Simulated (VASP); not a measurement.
A run of VASP 6.6.1 is set up as follows.

POSCAR

```
H16SO10
1.0
    6.8029290000      0.0000000000      0.0000000000
    0.0000000000      6.8029290000      0.0000000000
    0.0000000000      0.0000000000      6.8029290000
O H S
10 16 1
Direct
    0.1985027332      0.4222004963      0.8480905798
    0.3943448476      0.6989783371      1.0582206576
    0.1657227350      0.9327746916      0.8285401773
    0.4610220098     -0.0210644562      0.3655778268
    0.7335369809      0.8338761142      0.5997416701
    0.8554256556      0.2082044366      0.8902341918
    0.7870433456      0.6207032294      0.1664136139
    0.1161999486      0.7021240410      0.4762360448
    0.9753592901      0.1984439350      0.3448661599
    0.7067690990      0.3670477819      0.5103978007
    0.1870811822      0.4589199740      0.7088270361
    0.0679413235      0.3721926247      0.8911014653
    0.3632552978      0.7893952737      0.9566614616
    0.3226698382      0.5852773122      1.0051699790
    0.1608718833      0.8684200585      0.6972731892
    0.2027215042      1.0632038053      0.8109007164
    0.3589483295      0.0770109463      0.3753236290
    0.4508352211     -0.0897113582      0.2405875469
    0.6152790952      0.8799004076      0.5398263013
    0.7140159775      0.7019770455      0.6429730488
    0.7778708259      0.2193907948      0.7754600996
    0.9307755527      0.0867861476      0.8590417451
    0.8649362650      0.6525130572      0.0517130195
    0.6490292637      0.6325216682      0.1253577687
   -0.0283113347      0.7175879684      0.4613747990
    0.1684127528      0.7322581200      0.3438518909
    0.7844268256      0.2838630243      0.3310779813
```

The input INCAR.step1:

```
SYSTEM = H16SO10
ALGO     = Normal         ! electronic algorithm
EDIFF    = 1E-5           ! SCF threshold, eV
ENCUT    = 1100           ! plane-wave cutoff, eV
GGA      = PE             ! functional
GGA_COMPAT= .FALSE.      
ISMEAR   = -1             ! smearing method
LASPH    = .TRUE.         ! aspherical terms in the spheres
LCHARG   = .FALSE.        ! write CHGCAR
LREAL    = Auto         
LWAVE    = .TRUE.         ! write WAVECAR
NBANDS   = 60             ! bands
NELM     = 120            ! most SCF steps
PREC     = Accurate       ! precision mode
SIGMA    = 0.05           ! smearing width, eV
```

INCAR.step2

```
SYSTEM = H16SO10
ALGO     = Normal         ! electronic algorithm
EDIFF    = 1E-6           ! SCF threshold, eV
ENCUT    = 1100           ! plane-wave cutoff, eV
GGA_COMPAT= .FALSE.      
ISIF     = 2              ! what is computed and relaxed
ISMEAR   = -1             ! smearing method
ISTART   = 1            
LASPH    = .TRUE.         ! aspherical terms in the spheres
LCHARG   = .FALSE.        ! write CHGCAR
LMIXTAU  = .TRUE.       
LREAL    = Auto         
LWAVE    = .FALSE.        ! write WAVECAR
METAGGA  = R2SCAN         ! meta-GGA
NBANDS   = 60             ! bands
NELM     = 120            ! most SCF steps
PREC     = Accurate       ! precision mode
SIGMA    = 0.05           ! smearing width, eV
```

KPOINTS

```
k-points
0
G
  1 1 1
  0 0 0
```

Potentials or basis: VASP PAW PBE potentials, release 64 (O_h, H_h, S).

Launch:

```sh
$ cat potpaw_PBE.64/O_h/POTCAR potpaw_PBE.64/H_h/POTCAR potpaw_PBE.64/S/POTCAR > POTCAR
$ cp INCAR.step1 INCAR
$ mpirun -np 1 vasp_gam > vasp.out
$ cp INCAR.step2 INCAR
$ mpirun -np 1 vasp_gam > vasp.out
```

Task: What does it give for the pressure?

Result: -0.3 GPa.

Task: Predict the largest force.

Result: 2.188 eV/Å.

Stress tensor (GPa, compression positive):
```
-0.26  0.25  1.12
 0.25  0.48 -1.15
 1.12 -1.15 -1.08
```

Caveat: the k points lie up to 0.92 Å⁻¹ apart, too coarse for converged energies, forces and pressures; the atoms stand as in a frame of molecular dynamics; the PAW data sets were made with another functional, which shifts forces and pressure a little.

The r2SCAN single point behind this (27 atoms in its input) needed 7.2 min of wall time on one MPI rank of Intel Xeon Platinum 8488C (Sapphire Rapids). The host was shared with other jobs.
